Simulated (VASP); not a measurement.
# KPt (P-6m2) in VASP: a series of runs

Runs on KPt. Level: r2SCAN. Tasks: relaxation of cell and atoms.

Program: VASP 6.6.1. These are calculated values, not measurements. Logs are shortened: lines on timing, memory, paths and dates and some standing lists are left out, and cuts for length are marked.

### Step 1. The cell of the first run

Symmetry: P-6m2, No. 187, hexagonal system. Conventional cell: a = 3.001 Å, b = 3.001 Å, c = 5.346 Å, α = 90.00°, β = 90.00°, γ = 120.00°. Within 4.0 Å of Pt (site symmetry -6m2) lie 6 Pt at 3.00 Å and 6 K at 3.19 Å. K (site symmetry -6m2) has 6 K at 3.00 Å and 6 Pt at 3.19 Å within 4.0 Å.

### Step 2. Relaxation of cell and atoms, r2SCAN, target pressure 2 GPa, at which the enthalpy is minimised

POSCAR

```
KPt
1.0
    3.0008472788      0.0000000000      0.0000000000
   -1.5004236394      2.5988099763      0.0000000000
    0.0000000000      0.0000000000      5.3455780000
Pt K
1 1
Direct
    0.6666666667      0.3333333333      0.0000000000
    0.0000000000      0.0000000000      0.5000000000
```

INCAR.step1

```
SYSTEM = KPt
ALGO = Normal ; EDIFF = 1E-4
ENCUT = 600 ; GGA = PE
ISMEAR = -1 ; LASPH = .True.
LCHARG = .False. ; LREAL = .False.
LWAVE = .True. ; NELM = 80
PREC = Accurate ; SIGMA = 0.05
```

INCAR.step2

```
SYSTEM = KPt
ALGO = Normal ; EDIFF = 1E-6
EDIFFG = -0.01 ; ENCUT = 600
IBRION = 2 ; ISIF = 3
ISMEAR = -1 ; ISTART = 1
LASPH = .True. ; LCHARG = .False.
LMIXTAU = .True. ; LREAL = .False.
LWAVE = .False. ; METAGGA = R2SCAN
NELM = 80 ; NSW = 60
PREC = Accurate ; PSTRESS = 20.0
SIGMA = 0.05
```

KPOINTS

```
k-points
0
Gamma
  10 10 5
  0 0 0
```

Potentials or basis: VASP PAW PBE potentials, release 64 (Pt, K_sv).

Launch:

```
> cat potpaw_PBE.64/Pt/POTCAR potpaw_PBE.64/K_sv/POTCAR > POTCAR
> cp INCAR.step1 INCAR
> mpirun -np 1 vasp_std > vasp.out
> cp INCAR.step2 INCAR
> mpirun -np 1 vasp_std > vasp.out
```

OUTCAR:

```text
SYSTEM = KPt
   EDIFF = 1E-6
   EDIFFG = -0.01
   ENCUT = 600
   IBRION = 2
   ISIF = 3
   ISMEAR = -1
   ISTART = 1
   LASPH = .True.
   LREAL = .False.
   METAGGA = R2SCAN
   NELM = 80
   NSW = 60
   PREC = Accurate
   PSTRESS = 20.0

 ion  position               nearest neighbor table
   1  0.667  0.333  0.000-   2 3.19   2 3.19   2 3.19   2 3.19   2 3.19   2 3.19
   2  0.000  0.000  0.500-   1 3.19   1 3.19   1 3.19   1 3.19   1 3.19   1 3.19

  LATTYP: Found a hexagonal cell.
 ALAT       =     3.0008472788
 C/A-ratio  =     1.7813562315

  Lattice vectors:

 A1 = (   3.0008472788,   0.0000000000,   0.0000000000)
 A2 = (  -1.5004236394,   2.5988099763,   0.0000000000)
 A3 = (   0.0000000000,   0.0000000000,   5.3455780000)

Analysis of symmetry for initial positions (statically):
=====================================================================
 Subroutine PRICEL returns:
 Original cell was already a primitive cell.

 Routine SETGRP: Setting up the symmetry group for a
 hexagonal supercell.

 Subroutine GETGRP returns: Found 12 space group operations
 (whereof 12 operations were pure point group operations)
 out of a pool of 24 trial point group operations.

The static configuration has the point symmetry D_3h.

Analysis of symmetry for dynamics (positions and initial velocities):
=====================================================================
 Subroutine PRICEL returns:
 Original cell was already a primitive cell.

 Routine SETGRP: Setting up the symmetry group for a
 hexagonal supercell.

 Subroutine GETGRP returns: Found 12 space group operations
 (whereof 12 operations were pure point group operations)
 out of a pool of 24 trial point group operations.

The dynamic configuration has the point symmetry D_3h.

 Subroutine INISYM returns: Found 12 space group operations
 (whereof 12 operations are pure point group operations),
 and found     1 'primitive' translations

----------------------------------------------------------------------------------------

                                     Primitive cell

  volume of cell :      41.6882

  direct lattice vectors                    reciprocal lattice vectors
     3.000847279  0.000000000  0.000000000     0.333239218  0.192395752  0.000000000
    -1.500423639  2.598809976  0.000000000     0.000000000  0.384791504  0.000000000
     0.000000000  0.000000000  5.345578000     0.000000000  0.000000000  0.187070509

  length of vectors
     3.000847279  3.000847279  5.345578000     0.384791504  0.384791504  0.187070509

  position of ions in fractional coordinates (direct lattice)
     0.666666667  0.333333333  0.000000000
     0.000000000  0.000000000  0.500000000

  ion indices of the primitive-cell ions
   primitive index   ion index
                 1           1
                 2           2

----------------------------------------------------------------------------------------

 KPOINTS: k-points

Automatic generation of k-mesh.
 Grid dimensions read from file:
 generate k-points for:   10   10    5

 Generating k-lattice:

  Cartesian coordinates                     Fractional coordinates (reciprocal lattice)
     0.033323922  0.019239575  0.000000000     0.100000000  0.000000000  0.000000000
     0.000000000  0.038479150  0.000000000     0.000000000  0.100000000  0.000000000
     0.000000000  0.000000000  0.037414102     0.000000000  0.000000000  0.200000000

  Length of vectors
     0.038479150  0.038479150  0.037414102

  Shift w.r.t. Gamma in fractional coordinates (k-lattice)
     0.000000000  0.000000000  0.000000000

 Subroutine IBZKPT returns following result:
 ===========================================

 Found     42 irreducible k-points:

 Following reciprocal coordinates:
            Coordinates               Weight
  0.000000  0.000000  0.000000      1.000000
  0.100000  0.000000  0.000000      6.000000
  0.200000  0.000000  0.000000      6.000000
  0.300000 -0.000000  0.000000      6.000000
  0.400000  0.000000  0.000000      6.000000
  0.500000  0.000000  0.000000      3.000000
[... 16 lines left out ...]
  0.300000  0.100000  0.200000     24.000000
  0.400000  0.100000  0.200000     24.000000
 [... further k-points ...]
   k-points           NKPTS =     42   k-points in BZ     NKDIM =     42   number of bands    NBANDS=     13
   number of dos      NEDOS =    301   number of ions     NIONS =      2
   total plane-waves  NPLWV =  27648
   dimension x,y,z NGX =    24 NGY =   24 NGZ =   48
   dimension x,y,z NGXF=    48 NGYF=   48 NGZF=   96
   ions per type =               1   1
   NGX,Y,Z   is equivalent  to a cutoff of  13.30, 13.30, 14.93 a.u.
   NGXF,Y,Z  is equivalent  to a cutoff of  26.59, 26.59, 29.86 a.u.
 SYSTEM =  KPt
   PREC   = accura    normal or accurate (medium, high low for compatibility)
   ISTART =      1    job   : 0-new  1-cont  2-samecut
   ICHARG =      0    charge: 1-file 2-atom 10-const
   ISPIN  =      1    spin polarized calculation?
   LNONCOLLINEAR =      F non collinear calculations
   LSORBIT =      F    spin-orbit coupling
   LASPH  =      T    aspherical Exc in radial PAW
   ENCUT  =  600.0 eV  44.10 Ry    6.64 a.u.   5.99  5.99 10.68*2*pi/ulx,y,z
   NELM   =     80;   NELMIN=  2; NELMDL=  0     # of ELM steps
   EDIFF  = 0.1E-05   stopping-criterion for ELM
   LREAL  =      F    real-space projection
   EDIFFG = -.1E-01   stopping-criterion for IOM
   NSW    =     60    number of steps for IOM
   IBRION =      2    ionic relax: 0-MD 1-quasi-New 2-CG
   NFREE  =      1    steps in history (QN), initial steepest desc. (CG)
   ISIF   =      3    stress and relaxation
   ISYM   =      2    0-nonsym 1-usesym 2-fastsym
   POTIM  = 0.5000    time-step for ionic-motion
   TEBEG  =    0.0;   TEEND  =   0.0 temperature during run
   PSTRESS=   20.0 pullay stress
   NELECT =      19.0000    total number of electrons
   NUPDOWN=      -1.0000    fix difference up-down
   EMIN   =  10.00;   EMAX   =-10.00  energy-range for DOS
   EFERMI =   0.00;   METHOD = LEGACY
   ISMEAR =    -1;   SIGMA  =   0.05  broadening in eV -4-tet -1-fermi 0-gaus
   EFERMI_NEDOS =   21; number of points for ismear=-14 and -15
   IALGO  =     38    algorithm
   IMIX   =      4    mixing-type and parameters
     AMIX     =   0.40;   BMIX     =  1.00
     AMIX_MAG =   1.60;   BMIX_MAG =  1.00
  volume/ion in A,a.u.               =      20.84       140.66
  Fermi-wavevector in a.u.,A,eV,Ry     =   1.259858  2.380787 21.595748  1.587243
  Thomas-Fermi vector in A             =   2.393397
   LORBIT       =      0    0 simple, 1 ext, 2 COOP (PROOUT), +10 PAW based schemes
   METAGGA = R2SCAN    functional components
   LHFCALC =     F    Hartree Fock is set to
   AEXX    =    0.0000 exact exchange contribution
   IVDW    =     0    specifies the selected vdW correction
   LEPSILON=     F    determine dielectric tensor
   LRPA    =     F    only Hartree local field effects (RPA)
 conjugate gradient relaxation of ions
 non-spin polarized calculation
  energy-cutoff  :      600.00
  volume of cell :       41.69
 maximum number of plane-waves:      1407
 NGX is ok and might be reduce to    24

--------------------------------------- Ionic step        1  -------------------------------------------

 number of electron      19.0000002 magnetization

 Free energy of the ion-electron system (eV)
  ---------------------------------------------------
  ext. energy  EPLUGINS =         0.00000000
  ---------------------------------------------------
  free energy    TOTEN  =       -57.09704163 eV

  energy without entropy =      -57.08432853  energy(sigma->0) =      -57.09068508

------------------------ aborting loop because EDIFF is reached ----------------------------------------

  FORCE on cell =-STRESS in cart. coord.  units (eV):
  Direction    XX          YY          ZZ          XY          YZ          ZX
  --------------------------------------------------------------------------------------
  -------------------------------------------------------------------------------------
  Total       -0.5806442     -0.5806442     -0.3385119     -0.0000000      0.0000000      0.0000000
  in kB      -22.3155485    -22.3155485    -13.0098229     -0.0000000      0.0000000      0.0000000
  external PRESSURE =     -39.2136400 kB  Pullay stress =      20.0000000 kB
[... 137 lines left out ...]
  enthalpy is  TOTEN    =       -56.6074580359 eV   P V=        0.4917989404

--------------------------------------- Ionic step        5  -------------------------------------------

 number of electron      18.9999998 magnetization

 Free energy of the ion-electron system (eV)
  ---------------------------------------------------
  ext. energy  EPLUGINS =         0.00000000
  ---------------------------------------------------
  free energy    TOTEN  =       -57.09925284 eV

  energy without entropy =      -57.08741911  energy(sigma->0) =      -57.09333597

 E-fermi :   6.1076     XC(G=0): -11.6122

 val. band max:        6.0845244660   @ k =   0.3000   0.1000   0.2000
 cond. band min:       6.1226447762   @ k =   0.3000   0.1000   0.4000
 fundamental gap:      0.0381203102
 Fermi energy:         6.1075506645

 k-point     1 :       0.0000    0.0000    0.0000
  band No.  band energies     occupation
      1     -28.1718      2.00000
      2     -10.5972      2.00000
      3      -9.5603      2.00000
      4      -9.5603      2.00000
      5      -1.0457      2.00000
      6       2.3650      2.00000
      7       3.4027      2.00000
      8       3.4027      2.00000
      9       4.9011      2.00000
     10       4.9011      2.00000
     11       7.7765      0.00000
     12       8.2260      0.00000
     13      11.8384      0.00000
[... 353 lines left out ...]
 k-point    24 :       0.4000    0.1000    0.2000
  band No.  band energies     occupation
      1     -27.5843      2.00000
      2     -11.9933      2.00000
      3     -10.2834      2.00000
      4     -10.0394      2.00000
      5       1.3478      2.00000
      6       2.3098      2.00000
      7       3.4612      2.00000
      8       4.1392      2.00000
      9       5.0053      2.00000
     10       7.2006      0.00000
     11       8.2936      0.00000
     12       9.0466      0.00000
     13      10.8818      0.00000

 [... further k-points ...]

------------------------ aborting loop because EDIFF is reached ----------------------------------------

  FORCE on cell =-STRESS in cart. coord.  units (eV):
  Direction    XX          YY          ZZ          XY          YZ          ZX
  --------------------------------------------------------------------------------------
  -------------------------------------------------------------------------------------
  Total        0.5007152      0.5007152      0.5019861      0.0000000      0.0000000      0.0000000
  in kB       20.3634585     20.3634585     20.4151450      0.0000000      0.0000000      0.0000000
  external PRESSURE =       0.3806873 kB  Pullay stress =      20.0000000 kB
[... 17 lines left out ...]
  FREE ENERGIE OF THE ION-ELECTRON SYSTEM (eV)
  ---------------------------------------------------
  free  energy   TOTEN  =       -57.0992528387 eV

  energy  without entropy=      -57.0874191069  energy(sigma->0) =      -57.09333597

  enthalpy is  TOTEN    =       -56.6074746643 eV   P V=        0.4917781744

 reached required accuracy - stopping structural energy minimisation
```

Wall time 4.7 min (1 thread of Intel Xeon 6975P-C, shared host); peak memory 0.21 GiB.

What came out:

- Free energy: -57.0993 eV
- Relaxed volume: 19.70 Å³/atom
- Relaxed cell: a = 2.933 Å, b = 2.933 Å, c = 5.289 Å, α = 90.00°, β = 90.00°, γ = 120.00°
- Space group after relaxing (to 0.1 Å): P-6m2 (No. 187)
- Energy change on relaxing (the run minimises the enthalpy): -1.1 meV/atom
- Ionic steps: 5
- Pressure after relaxing: 2.0 GPa
- Band gap on the k mesh: zero (an odd number of electrons rules out a gap without spin polarisation)

Step by step:
```
step  energy change (eV)  largest force (eV/Å)  pressure (GPa)  volume (Å³)
   1              0.0000                0.0000           -1.92        41.69
   2              0.0110                0.0000            3.68        38.68
   3             -0.0016                0.0000            2.06        39.41
   4             -0.0022                0.0000            2.04        39.40
   5             -0.0022                0.0000            2.04        39.40
```

Final structure:
```
Pt K
1.0
     2.93263    0.00000    0.00000
    -1.46632    2.53973    0.00000
     0.00000    0.00000    5.28937
Pt K
1 1
Cartesian
  1.4663 0.8466 0.0000
  0.0000 0.0000 2.6447
```

Caveat: the cell is relaxed towards a set pressure, so the run minimises the enthalpy, not the energy; the PAW data sets were made with another functional, which shifts forces and pressure a little; spin-orbit coupling is left out, which moves the levels of the heavy elements.

### Step 3. Relaxation of cell and atoms, r2SCAN, target pressure 5 GPa, at which the enthalpy is minimised

POSCAR is that of step 2.

INCAR.step1

```
SYSTEM = KPt
  PREC = Accurate
  ENCUT = 600
  ISMEAR = -1
  SIGMA = 0.05
  LREAL = .FALSE.
  LASPH = .TRUE.
  NELM = 60
  GGA = PE
  ALGO = Normal
  EDIFF = 1E-4
  LWAVE = .TRUE.
  LCHARG = .FALSE.
```

INCAR.step2

```
SYSTEM = KPt
  PREC = Accurate
  ENCUT = 600
  EDIFF = 1E-6
  ISMEAR = -1
  SIGMA = 0.05
  LREAL = .FALSE.
  LASPH = .TRUE.
  NELM = 60
  ALGO = Normal
  ISIF = 3
  LWAVE = .FALSE.
  LCHARG = .FALSE.
  METAGGA = R2SCAN
  LMIXTAU = .TRUE.
  IBRION = 2
  NSW = 60
  EDIFFG = -0.01
  PSTRESS = 50.0
  ISTART = 1
```

KPOINTS

```
regular mesh
0
G
  10 10 5
  0 0 0
```

Potentials or basis: VASP PAW PBE potentials, release 64 (Pt, K_sv).

Launch:

```
> cat potpaw_PBE.64/Pt/POTCAR potpaw_PBE.64/K_sv/POTCAR > POTCAR
> cp INCAR.step1 INCAR
> mpirun -np 1 vasp_std > vasp.out
> cp INCAR.step2 INCAR
> mpirun -np 1 vasp_std > vasp.out
```

Run time: 4.5 min. Hardware: 1 thread of Intel Xeon 6975P-C, shared host; peak memory 0.21 GiB.

The run converged. Its results:

```
Free energy                                                : -57.0712 eV
Relaxed volume                                             : 19.05 Å³/atom
Relaxed cell                                               : a = 2.899 Å, b = 2.899 Å, c = 5.237 Å, α = 90.00°, β = 90.00°, γ = 120.00°
Space group after relaxing (to 0.1 Å)                      : P-6m2 (No. 187)
Energy change on relaxing (the run minimises the enthalpy) : +12.9 meV/atom
Ionic steps                                                : 5
Pressure after relaxing                                    : 5.1 GPa
Band gap on the k mesh                                     : zero (an odd number of electrons rules out a gap without spin polarisation)
```

Step by step:
| step | energy change (eV) | largest force (eV/Å) | pressure (GPa) | volume (Å³) |
| --- | --- | --- | --- | --- |
| 1 | 0.0000 | 0.0000 | -1.92 | 41.69 |
| 2 | 0.1010 | 0.0000 | 9.90 | 36.49 |
| 3 | 0.0265 | 0.0000 | 5.04 | 38.13 |
| 4 | 0.0257 | 0.0000 | 5.05 | 38.11 |
| 5 | 0.0258 | 0.0000 | 5.05 | 38.11 |

Final structure:
```
Pt K
1.0
     2.89871    0.00000    0.00000
    -1.44935    2.51035    0.00000
     0.00000    0.00000    5.23708
Pt K
1 1
Direct
  0.66667 0.33333 0.00000
  0.00000 0.00000 0.50000
```

Levels at points of the mesh, in eV from the Fermi level:
```
           k point  band 6  band 7  band 8  band 9  band 10  band 11  band 12  band 13
(0.00, 0.00, 0.00)   -3.91   -2.85   -2.85   -1.26    -1.26     1.68     2.12     5.68
(0.50, 0.00, 0.00)   -4.03   -2.70   -1.90    0.13     0.34     1.65     2.21     4.25
```

Caveat: the cell is relaxed towards a set pressure, so the run minimises the enthalpy, not the energy; the PAW data sets were made with another functional, which shifts forces and pressure a little; spin-orbit coupling is left out, which moves the levels of the heavy elements.

[end of part 1 of 2]

The gap in the log of VASP goes by the Fermi energy; the results here count the filled bands.